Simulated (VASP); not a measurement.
Wanted: the native input for a VASP 6.6.1 run.

| Quantity | Value |
| --- | --- |
| Task | single point |
| Functional | r2SCAN |
| Potentials or basis | VASP PAW PBE potentials, release 64 (O, Co, Ba_sv) |
| Cutoff | 520 eV |
| k mesh | 4 × 4 × 1, shifted |
| Occupations | fermi-dirac, width 0.1322 eV |
| Spin | no spin polarisation |
| Dipole correction | no |
| Further INCAR settings | ALGO = Normal; EDIFF = 1e-06; NBANDS = 48 |

BaCoO3, a slab with vacuum:

```
O Co Ba
1.0
     5.53475    0.00000    0.00000
     2.66847    4.79770    0.00000
     0.00000    0.00000   13.69091
O Co Ba
6 2 2
Direct
  0.28852 0.86147 0.12185
  0.86636 0.83639 0.11605
  0.85662 0.30333 0.12750
  0.71555 0.13985 0.29633
  0.15560 0.13943 0.29809
  0.16065 0.68871 0.30372
  0.99439 0.98429 0.05480
  0.01906 0.96871 0.20809
  0.35327 0.31920 0.12137
  0.68735 0.65454 0.29745
```

One way to write it, as run:

POSCAR

```
BaCoO3
1.0
    5.5347530000      0.0000000000      0.0000000000
    2.6684680000      4.7977050000      0.0000000000
    0.0000000000      0.0000000000     13.6909050000
O Co Ba
6 2 2
Direct
    0.2885190000      0.8614660000      0.1218470000
    0.8663580000      0.8363900000      0.1160510000
    0.8566220000      0.3033280000      0.1274960000
    0.7155510000      0.1398490000      0.2963290000
    0.1556030000      0.1394330000      0.2980910000
    0.1606450000      0.6887090000      0.3037220000
    0.9943940000      0.9842860000      0.0547970000
    0.0190610000      0.9687130000      0.2080890000
    0.3532690000      0.3192040000      0.1213670000
    0.6873520000      0.6545390000      0.2974530000
```

INCAR.step1

```
SYSTEM = BaCoO3
  PREC = Accurate
  ENCUT = 520
  ISMEAR = 0
  SIGMA = 0.1322
  LREAL = .FALSE.
  LASPH = .TRUE.
  NELM = 100
  LMAXMIX = 4
  NBANDS = 48
  GGA = PE
  ALGO = Normal
  EDIFF = 1E-4
  LWAVE = .TRUE.
  LCHARG = .FALSE.
```

INCAR.step2

```
SYSTEM = BaCoO3
  PREC = Accurate
  ENCUT = 520
  EDIFF = 1E-6
  ISMEAR = -1
  SIGMA = 0.1322
  LREAL = .FALSE.
  LASPH = .TRUE.
  NELM = 100
  ALGO = Normal
  ISIF = 2
  LWAVE = .FALSE.
  LCHARG = .FALSE.
  LMAXMIX = 4
  METAGGA = R2SCAN
  LMIXTAU = .TRUE.
  LORBIT = 11
  NBANDS = 48
  ISTART = 1
```

KPOINTS

```
Automatic mesh
0
Gamma
  4 4 1
  0 0.5 0
```

Potentials or basis: VASP PAW PBE potentials, release 64 (O, Co, Ba_sv).

Command:

```sh
$ cat potpaw_PBE.64/O/POTCAR potpaw_PBE.64/Co/POTCAR potpaw_PBE.64/Ba_sv/POTCAR > POTCAR
$ cp INCAR.step1 INCAR
$ mpirun -np 1 vasp_std > vasp.out
$ cp INCAR.step2 INCAR
$ mpirun -np 1 vasp_std > vasp.out
```

It gave:

```yaml
Largest_force: 10.114 eV/Å
Band_gap_on_the_k_mesh: zero (bands 37 and 38 overlap by 0.05 eV)
Valence_electrons_inside_the_program's_atomic_spheres: O 5.05, 5.09, 4.97, 4.88, 4.86, 4.87; Co 8.97, 8.66; Ba 7.92, 7.88
```

Caveat: the PAW data sets were made with another functional, which shifts forces and pressure a little; spin-orbit coupling is left out, which moves the levels of the heavy elements; the run has no spin polarisation; semilocal functionals often make such compounds metallic where correlation or magnetic order opens a gap, which also shifts bond lengths.

Run time: 12 min on 1 thread of Intel(R) Xeon(R) 6975P-C (Granite Rapids), on a shared host, peak memory 0.54 GiB.
